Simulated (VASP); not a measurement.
# ScSb3S (P4mm) in VASP: further runs

ScSb3S is run at these levels: PBE; tasks: single point, relaxation of cell and atoms.

Program: VASP 6.6.1. These are calculated values, not measurements. Logs are shortened: lines on timing, memory, paths and dates and some standing lists are left out, and cuts for length are marked.

### Step 1. The cell of the first run

The structure is tetragonal, space group P4mm (No. 99). The conventional cell has a = 4.633 Å, b = 4.633 Å, c = 5.863 Å, α = 90.00°, β = 90.00°, γ = 90.00°. Within 4.4 Å of Sc (site symmetry 4mm) lie 12 Sb at 3.33 to 3.74 Å and 4 S at 3.83 Å. Within 3.4 Å of Sb (site symmetry 4mm) lie 2 S at 2.60 to 3.26 Å and 4 Sb at 3.27 Å and 4 Sc at 3.33 Å. Within 3.3 Å of Sb (site symmetry 2mm) lie 2 S at 2.50 Å and 6 Sb at 3.27 to 3.28 Å. S (site symmetry 4mm) has 6 Sb at 2.50 to 3.26 Å within 3.3 Å.

The cell was generated, and may not be a known phase.

### Step 2. Single point, PBE

Input file INCAR:

```
ALGO = Normal
EDIFF = 1E-6
ENCUT = 520
GGA = PE
ISIF = 2
ISMEAR = 0
LASPH = T
LCHARG = F
LREAL = F
LWAVE = F
NBANDS = 24
NELM = 60
PREC = Accurate
SIGMA = 0.1
```

Input file KPOINTS:

```
k-points
0
Gamma
  4 4 4
```

Input file POSCAR:

```
ScSb3S
1.0
    4.6332326700      0.0000000000      0.0000000000
    0.0000000000      4.6332326700      0.0000000000
    0.0000000000      0.0000000000      5.8626828800
Sc Sb S
1 3 1
Direct
    0.0000000000      0.0000000000      0.0000000000
    0.5000000000      0.5000000000      0.1059000000
    0.0000000000      0.5000000000      0.5000000000
    0.5000000000      0.0000000000      0.5000000000
    0.5000000000      0.5000000000      0.6620000000
```

Potentials or basis: VASP PAW PBE potentials, release 64 (Sc_sv, Sb, S).

Started as:

```bash
$ cat potpaw_PBE.64/Sc_sv/POTCAR potpaw_PBE.64/Sb/POTCAR potpaw_PBE.64/S/POTCAR > POTCAR
$ mpirun -np 1 vasp_std > vasp.out
```

OUTCAR:

```text
EDIFF = 1E-6
   ENCUT = 520
   GGA = PE
   ISIF = 2
   ISMEAR = 0
   LASPH = T
   LREAL = F
   NELM = 60
   PREC = Accurate

 ion  position               nearest neighbor table
   1  0.000  0.000  0.000-   2 3.33   2 3.33   2 3.33   2 3.33
   2  0.500  0.500  0.106-   5 2.60   5 3.26   4 3.27   3 3.27   4 3.27   3 3.27   1 3.33   1 3.33
                             1 3.33   1 3.33
   3  0.000  0.500  0.500-   5 2.50   5 2.50   2 3.27   2 3.27   4 3.28   4 3.28   4 3.28   4 3.28

   4  0.500  0.000  0.500-   5 2.50   5 2.50   2 3.27   2 3.27   3 3.28   3 3.28   3 3.28   3 3.28

   5  0.500  0.500  0.662-   3 2.50   4 2.50   4 2.50   3 2.50   2 2.60   2 3.26

  LATTYP: Found a simple tetragonal cell.
 ALAT       =     4.6332326700
 C/A-ratio  =     1.2653547313

  Lattice vectors:

 A1 = (   4.6332326700,   0.0000000000,   0.0000000000)
 A2 = (   0.0000000000,   4.6332326700,   0.0000000000)
 A3 = (   0.0000000000,   0.0000000000,   5.8626828800)

Analysis of symmetry for initial positions (statically):
=====================================================================
 Subroutine PRICEL returns:
 Original cell was already a primitive cell.

 Routine SETGRP: Setting up the symmetry group for a
 simple tetragonal supercell.

 Subroutine GETGRP returns: Found  8 space group operations
 (whereof  8 operations were pure point group operations)
 out of a pool of 16 trial point group operations.

The static configuration has the point symmetry C_4v.

Analysis of symmetry for dynamics (positions and initial velocities):
=====================================================================
 Subroutine PRICEL returns:
 Original cell was already a primitive cell.

 Routine SETGRP: Setting up the symmetry group for a
 simple tetragonal supercell.

 Subroutine GETGRP returns: Found  8 space group operations
 (whereof  8 operations were pure point group operations)
 out of a pool of 16 trial point group operations.

The dynamic configuration has the point symmetry C_4v.

 Subroutine INISYM returns: Found  8 space group operations
 (whereof  8 operations are pure point group operations),
 and found     1 'primitive' translations

----------------------------------------------------------------------------------------

                                     Primitive cell

  volume of cell :     125.8533

  direct lattice vectors                    reciprocal lattice vectors
     4.633232670  0.000000000  0.000000000     0.215832027  0.000000000  0.000000000
     0.000000000  4.633232670  0.000000000     0.000000000  0.215832027  0.000000000
     0.000000000  0.000000000  5.862682880     0.000000000  0.000000000  0.170570372

  length of vectors
     4.633232670  4.633232670  5.862682880     0.215832027  0.215832027  0.170570372

  position of ions in fractional coordinates (direct lattice)
     0.000000000  0.000000000  0.000000000
     0.500000000  0.500000000  0.105900000
     0.000000000  0.500000000  0.500000000
     0.500000000  0.000000000  0.500000000
     0.500000000  0.500000000  0.662000000

  ion indices of the primitive-cell ions
   primitive index   ion index
                 1           1
                 2           2
                 3           3
                 4           4
                 5           5

----------------------------------------------------------------------------------------

 KPOINTS: k-points

Automatic generation of k-mesh.
 Grid dimensions read from file:
 generate k-points for:    4    4    4

 Generating k-lattice:

  Cartesian coordinates                     Fractional coordinates (reciprocal lattice)
     0.053958007  0.000000000  0.000000000     0.250000000  0.000000000  0.000000000
     0.000000000  0.053958007  0.000000000     0.000000000  0.250000000  0.000000000
     0.000000000  0.000000000  0.042642593     0.000000000  0.000000000  0.250000000

  Length of vectors
     0.053958007  0.053958007  0.042642593

  Shift w.r.t. Gamma in fractional coordinates (k-lattice)
     0.000000000  0.000000000  0.000000000

 Subroutine IBZKPT returns following result:
 ===========================================

 Found     18 irreducible k-points:

 Following reciprocal coordinates:
            Coordinates               Weight
  0.000000  0.000000  0.000000      1.000000
  0.250000  0.000000  0.000000      4.000000
  0.500000  0.000000  0.000000      2.000000
  0.250000  0.250000  0.000000      4.000000
  0.500000  0.250000  0.000000      4.000000
  0.500000  0.500000  0.000000      1.000000
[... 10 lines left out ...]
  0.500000  0.250000  0.500000      4.000000
  0.500000  0.500000  0.500000      1.000000
   k-points           NKPTS =     18   k-points in BZ     NKDIM =     18   number of bands    NBANDS=     24
   number of dos      NEDOS =    301   number of ions     NIONS =      5
   total plane-waves  NPLWV =  62208
   dimension x,y,z NGX =    36 NGY =   36 NGZ =   48
   dimension x,y,z NGXF=    72 NGYF=   72 NGZF=   96
   ions per type =               1   3   1
   NGX,Y,Z   is equivalent  to a cutoff of  12.92, 12.92, 13.61 a.u.
   NGXF,Y,Z  is equivalent  to a cutoff of  25.83, 25.83, 27.22 a.u.
 SYSTEM =  unknown system
   PREC   = accura    normal or accurate (medium, high low for compatibility)
   ISTART =      0    job   : 0-new  1-cont  2-samecut
   ICHARG =      2    charge: 1-file 2-atom 10-const
   ISPIN  =      1    spin polarized calculation?
   LNONCOLLINEAR =      F non collinear calculations
   LSORBIT =      F    spin-orbit coupling
   LASPH  =      T    aspherical Exc in radial PAW
   ENCUT  =  520.0 eV  38.22 Ry    6.18 a.u.   8.61  8.61 10.90*2*pi/ulx,y,z
   NELM   =     60;   NELMIN=  2; NELMDL= -5     # of ELM steps
   EDIFF  = 0.1E-05   stopping-criterion for ELM
   LREAL  =      F    real-space projection
   EDIFFG = 0.1E-04   stopping-criterion for IOM
   NSW    =      0    number of steps for IOM
   IBRION =     -1    ionic relax: 0-MD 1-quasi-New 2-CG
   NFREE  =      0    steps in history (QN), initial steepest desc. (CG)
   ISIF   =      2    stress and relaxation
   ISYM   =      2    0-nonsym 1-usesym 2-fastsym
   POTIM  = 0.5000    time-step for ionic-motion
   TEBEG  =    0.0;   TEEND  =   0.0 temperature during run
   PSTRESS=    0.0 pullay stress
   NELECT =      32.0000    total number of electrons
   NUPDOWN=      -1.0000    fix difference up-down
   EMIN   =  10.00;   EMAX   =-10.00  energy-range for DOS
   EFERMI =   0.00;   METHOD = LEGACY
   ISMEAR =     0;   SIGMA  =   0.10  broadening in eV -4-tet -1-fermi 0-gaus
   EFERMI_NEDOS =   21; number of points for ismear=-14 and -15
   IALGO  =     38    algorithm
   IMIX   =      4    mixing-type and parameters
     AMIX     =   0.40;   BMIX     =  1.00
     AMIX_MAG =   1.60;   BMIX_MAG =  1.00
  volume/ion in A,a.u.               =      25.17       169.86
  Fermi-wavevector in a.u.,A,eV,Ry     =   1.037138  1.959907 14.635183  1.075656
  Thomas-Fermi vector in A             =   2.171562
   LORBIT       =      0    0 simple, 1 ext, 2 COOP (PROOUT), +10 PAW based schemes
   GGA     = PE    functional components
   LHFCALC =     F    Hartree Fock is set to
   AEXX    =    0.0000 exact exchange contribution
   IVDW    =     0    specifies the selected vdW correction
   LEPSILON=     F    determine dielectric tensor
   LRPA    =     F    only Hartree local field effects (RPA)
 non-spin polarized calculation
 Gauss-broadening in eV      SIGMA  =   0.10
  energy-cutoff  :      520.00
  volume of cell :      125.85
 maximum number of plane-waves:      3422
 NGX is ok and might be reduce to    36

 number of electron      31.9999990 magnetization

 Free energy of the ion-electron system (eV)
  ---------------------------------------------------
  ext. energy  EPLUGINS =         0.00000000
  ---------------------------------------------------
  free energy    TOTEN  =       -21.14728715 eV

  energy without entropy =      -21.13560409  energy(sigma->0) =      -21.14144562

 E-fermi :   7.5239     XC(G=0):  -9.9634

 val. band max:        7.5096391144   @ k =   0.5000   0.5000   0.2500
 cond. band min:       7.5694390528   @ k =   0.0000   0.0000   0.5000
 fundamental gap:      0.0597999384
 Fermi energy:         7.5238755988

 k-point     1 :       0.0000    0.0000    0.0000
  band No.  band energies     occupation
      1     -43.6061      2.00000
      2     -22.2332      2.00000
      3     -22.1679      2.00000
      4     -22.1679      2.00000
      5      -8.6538      2.00000
      6      -2.4929      2.00000
[... 16 lines left out ...]
     23       8.7131      0.00000
     24      10.1449      0.00000

 k-point     2 :       0.2500    0.0000    0.0000
  band No.  band energies     occupation
      1     -43.6060      2.00000
      2     -22.2330      2.00000
      3     -22.1700      2.00000
      4     -22.1676      2.00000
      5      -8.4782      2.00000
      6      -2.8781      2.00000
[... 16 lines left out ...]
     23       9.4918      0.00000
     24      10.0476      0.00000

 k-point     3 :       0.5000    0.0000    0.0000
  band No.  band energies     occupation
      1     -43.6060      2.00000
      2     -22.2328      2.00000
      3     -22.1720      2.00000
      4     -22.1673      2.00000
      5      -8.2707      2.00000
      6      -3.6505      2.00000
[... 16 lines left out ...]
     23       9.6748      0.00000
     24      10.1194      0.00000
[... 352 lines left out ...]
 k-point    17 :       0.5000    0.2500    0.5000
  band No.  band energies     occupation
      1     -43.6059      2.00000
      2     -22.2328      2.00000
      3     -22.1717      2.00000
      4     -22.1693      2.00000
      5      -8.0314      2.00000
      6      -3.3965      2.00000
[... 16 lines left out ...]
     23       9.8729      0.00000
     24      10.2410      0.00000

 k-point    18 :       0.5000    0.5000    0.5000
  band No.  band energies     occupation
      1     -43.6058      2.00000
      2     -22.2326      2.00000
      3     -22.1714      2.00000
      4     -22.1714      2.00000
      5      -7.8386      2.00000
      6      -3.2142      2.00000
[... 16 lines left out ...]
     23       9.8860      0.00000
     24       9.8860      0.00000

------------------------ aborting loop because EDIFF is reached ----------------------------------------

  FORCE on cell =-STRESS in cart. coord.  units (eV):
  Direction    XX          YY          ZZ          XY          YZ          ZX
  --------------------------------------------------------------------------------------
  -------------------------------------------------------------------------------------
  Total        6.0628588      6.0628588      3.5580814      0.0000000     -0.0000000      0.0000000
  in kB       77.1833123     77.1833123     45.2962076      0.0000000     -0.0000000      0.0000000
  external PRESSURE =      66.5542774 kB  Pullay stress =       0.0000000 kB

 VOLUME and BASIS-vectors are now :
 -----------------------------------------------------------------------------
  energy-cutoff  :      520.00
  volume of cell :      125.85
      direct lattice vectors                 reciprocal lattice vectors
     4.633232670  0.000000000  0.000000000     0.215832027  0.000000000  0.000000000
     0.000000000  4.633232670  0.000000000     0.000000000  0.215832027  0.000000000
     0.000000000  0.000000000  5.862682880     0.000000000  0.000000000  0.170570372

 POSITION                                       TOTAL-FORCE (eV/Angst)
 -----------------------------------------------------------------------------------
      0.00000      0.00000      0.00000         0.000000     -0.000000      0.637747
      2.31662      2.31662      0.62086        -0.000000      0.000000     -0.910714
      0.00000      2.31662      2.93134        -0.000000     -0.000000     -0.618270
      2.31662      0.00000      2.93134        -0.000000     -0.000000     -0.618270
      2.31662      2.31662      3.88110        -0.000000     -0.000000      1.509507
 -----------------------------------------------------------------------------------
    total drift:                                0.000000      0.000000      0.000427

  FREE ENERGIE OF THE ION-ELECTRON SYSTEM (eV)
  ---------------------------------------------------
  free  energy   TOTEN  =       -21.1472871536 eV

  energy  without entropy=      -21.1356040888  energy(sigma->0) =      -21.14144562
```

Run time: 72 s. Hardware: 1 thread of Intel Xeon Platinum 8175M at 2.50GHz (Skylake/Cascade Lake), shared host; peak memory 0.26 GiB.

Results:

- Free energy: -21.1473 eV
- Pressure: 6.7 GPa
- Largest force: 1.510 eV/Å
- Band gap on the k mesh: zero (bands 16 and 17 overlap by 1.15 eV)

Forces on the atoms (eV/Å):
```
Sc   0.000  0.000  0.638
Sb   0.000  0.000 -0.911
Sb   0.000  0.000 -0.618
Sb   0.000  0.000 -0.618
S    0.000  0.000  1.510
```

Levels at points of the mesh, in eV from the Fermi level:
| k point | band 12 | band 13 | band 14 | band 15 | band 16 | band 17 | band 18 | band 19 | band 20 | band 21 |
| --- | --- | --- | --- | --- | --- | --- | --- | --- | --- | --- |
| (0.00, 0.00, 0.00) | -1.44 | -1.44 | -1.28 | -0.41 | -0.05 | -0.05 | -0.02 | 0.44 | 0.64 | 0.68 |
| (0.50, 0.00, 0.00) | -3.00 | -1.74 | -1.57 | -1.57 | -1.02 | 0.37 | 0.43 | 1.12 | 1.17 | 1.40 |
| (0.50, 0.50, 0.00) | -4.38 | -2.17 | -2.17 | 0.43 | 0.43 | 0.74 | 0.79 | 0.98 | 1.62 | 1.88 |
| (0.00, 0.00, 0.50) | -2.88 | -2.35 | -2.35 | -1.66 | -0.73 | 0.05 | 0.05 | 0.47 | 0.98 | 1.27 |
| (0.50, 0.00, 0.50) | -2.36 | -2.32 | -1.94 | -1.48 | -0.84 | -0.24 | 0.13 | 0.81 | 0.86 | 1.24 |
| (0.50, 0.50, 0.50) | -4.18 | -1.83 | -0.62 | -0.54 | -0.54 | 0.46 | 0.46 | 0.77 | 1.03 | 1.21 |

Caveat: the cell stands under pressure; spin-orbit coupling is left out, which moves the levels of the heavy elements; forces of over 1 eV/Å act on the atoms, so gaps and moduli don't describe the material at rest.

### Step 3. Single point, PBE

This run uses another cell than the first one, of 32.14 Å³/atom.

Input file INCAR:

```
SYSTEM = ScSb3S
PREC = Accurate
ENCUT = 520
EDIFF = 1E-7
ISMEAR = 0
SIGMA = 0.1
LREAL = .False.
LASPH = .True.
NELM = 60
ALGO = Normal
ISIF = 2
LWAVE = .False.
LCHARG = .False.
GGA = PE
NBANDS = 24
```

Input file KPOINTS:

```
regular mesh
0
Gamma
  4 4 4
  0 0 0
```

Input file POSCAR:

```
ScSb3S
1.0
    4.5539425266      0.0000000000      0.0000000000
    0.0000000000      4.5539425266      0.0000000000
    0.0000000000      0.0000000000      7.7484226073
Sc Sb S
1 3 1
Direct
    0.0000000000      0.0000000000      0.1829052923
    0.5000000000      0.5000000000      0.1016016152
    0.0000000000      0.5000000000      0.4282793382
    0.5000000000      0.0000000000      0.4282793382
    0.5000000000      0.5000000000      0.6268344162
```

Potentials or basis: VASP PAW PBE potentials, release 64 (Sc_sv, Sb, S).

Started as:

```bash
$ cat potpaw_PBE.64/Sc_sv/POTCAR potpaw_PBE.64/Sb/POTCAR potpaw_PBE.64/S/POTCAR > POTCAR
$ mpirun -np 1 vasp_std > vasp.out
```

Run time: 1.8 min. Hardware: 1 thread of Intel Xeon Platinum 8175M at 2.50GHz (Skylake/Cascade Lake), shared host; peak memory 0.29 GiB.

The run converged. Its results:

```
Free energy            : -23.4143 eV
Pressure               : -0.1 GPa
Largest force          : 0.041 eV/Å
Band gap on the k mesh : zero (bands 16 and 17 overlap by 1.62 eV)
```

Forces on the atoms (eV/Å):
```
Sc   0.000  0.000 -0.010
Sb   0.000  0.000  0.017
Sb   0.000  0.000  0.017
Sb   0.000  0.000  0.017
S    0.000  0.000 -0.041
```

Levels at points of the mesh, in eV from the Fermi level:
| k point | band 12 | band 13 | band 14 | band 15 | band 16 | band 17 | band 18 | band 19 | band 20 | band 21 |
| --- | --- | --- | --- | --- | --- | --- | --- | --- | --- | --- |
| (0.00, 0.00, 0.00) | -2.58 | -1.66 | -1.66 | -1.25 | -0.58 | -0.58 | 0.64 | 0.88 | 1.60 | 2.44 |
| (0.50, 0.00, 0.00) | -2.30 | -2.03 | -1.96 | -1.65 | -1.38 | 1.01 | 1.20 | 1.47 | 1.50 | 1.75 |
| (0.50, 0.50, 0.00) | -4.25 | -1.93 | -1.93 | -0.62 | 1.04 | 1.12 | 1.20 | 1.20 | 1.56 | 1.85 |
| (0.00, 0.00, 0.50) | -1.91 | -1.75 | -1.75 | -1.28 | -0.53 | -0.53 | -0.03 | 0.88 | 1.55 | 2.56 |
| (0.50, 0.00, 0.50) | -2.29 | -2.04 | -2.01 | -1.75 | -1.26 | 0.36 | 1.09 | 1.45 | 1.64 | 1.71 |
| (0.50, 0.50, 0.50) | -4.35 | -1.89 | -1.65 | -1.65 | 0.98 | 1.02 | 1.02 | 1.12 | 1.53 | 1.99 |

Caveat: spin-orbit coupling is left out, which moves the levels of the heavy elements; this functional lacks dispersion, which binds layers or chains, so the pressure and a relaxed spacing across them are unreliable.

### Step 4. Single point, PBE

This run uses another cell than the first one, of 32.36 Å³/atom.

Input file INCAR:

```
SYSTEM = ScSb3S
ALGO = Normal ; EDIFF = 1E-6
ENCUT = 520 ; GGA = PE
ISIF = 2 ; ISMEAR = 0
LASPH = .TRUE. ; LCHARG = .FALSE.
LREAL = .FALSE. ; LWAVE = .FALSE.
NBANDS = 24 ; NELM = 80
PREC = Accurate ; SIGMA = 0.1
```

Input file KPOINTS:

```
k-points
0
G
  8 8 6
  0 0 0
```

Input file POSCAR:

```
ScSb3S
1.0
    4.5736828232      0.0000000000      0.0000000000
    0.0000000000      4.5736828232      0.0000000000
    0.0000000000      0.0000000000      7.7357123113
Sc Sb S
1 3 1
Direct
    0.0000000000      0.0000000000      0.1868679417
    0.5000000000      0.5000000000      0.1028828581
    0.0000000000      0.5000000000      0.4255641019
    0.5000000000      0.0000000000      0.4255641019
    0.5000000000      0.5000000000      0.6270209964
```

Started as:

```bash
$ cat potpaw_PBE.64/Sc_sv/POTCAR potpaw_PBE.64/Sb/POTCAR potpaw_PBE.64/S/POTCAR > POTCAR
$ mpirun -np 1 vasp_std > vasp.out
```

Run time: 4.4 min. Hardware: 1 thread of Intel Xeon Platinum 8175M at 2.50GHz (Skylake/Cascade Lake), shared host; peak memory 0.41 GiB.

Results (log left out):

```
Free energy            : -23.3740 eV
Pressure               : 0.0 GPa
Largest force          : 0.025 eV/Å
Band gap on the k mesh : zero (bands 16 and 17 overlap by 1.67 eV)
```

Forces on the atoms (eV/Å):
```
Sc   0.000  0.000 -0.010
Sb   0.000  0.000 -0.001
Sb   0.000  0.000  0.018
Sb   0.000  0.000  0.018
S    0.000  0.000 -0.025
```

Levels at points of the mesh, in eV from the Fermi level:
```csv
k point,band 13,band 14,band 15,band 16,band 17,band 18,band 19,band 20
"(0.00, 0.00, 0.00)",-1.73,-1.73,-1.32,-0.69,-0.69,0.63,0.87,1.53
"(0.50, 0.00, 0.00)",-2.09,-1.98,-1.73,-1.47,0.90,1.16,1.40,1.42
"(0.50, 0.50, 0.00)",-1.99,-1.99,-0.70,0.98,1.04,1.19,1.19,1.51
"(0.00, 0.00, 0.50)",-1.83,-1.83,-1.35,-0.63,-0.63,-0.06,0.87,1.50
"(0.50, 0.00, 0.50)",-2.09,-2.01,-1.84,-1.35,0.26,1.02,1.44,1.56
"(0.50, 0.50, 0.50)",-1.98,-1.70,-1.70,0.92,1.00,1.00,1.04,1.55
```

Caveat: spin-orbit coupling is left out, which moves the levels of the heavy elements; this functional lacks dispersion, which binds layers or chains, so the pressure and a relaxed spacing across them are unreliable.

[end of part 1 of 2]

The gap in the log of VASP goes by the Fermi energy; the results here count the filled bands.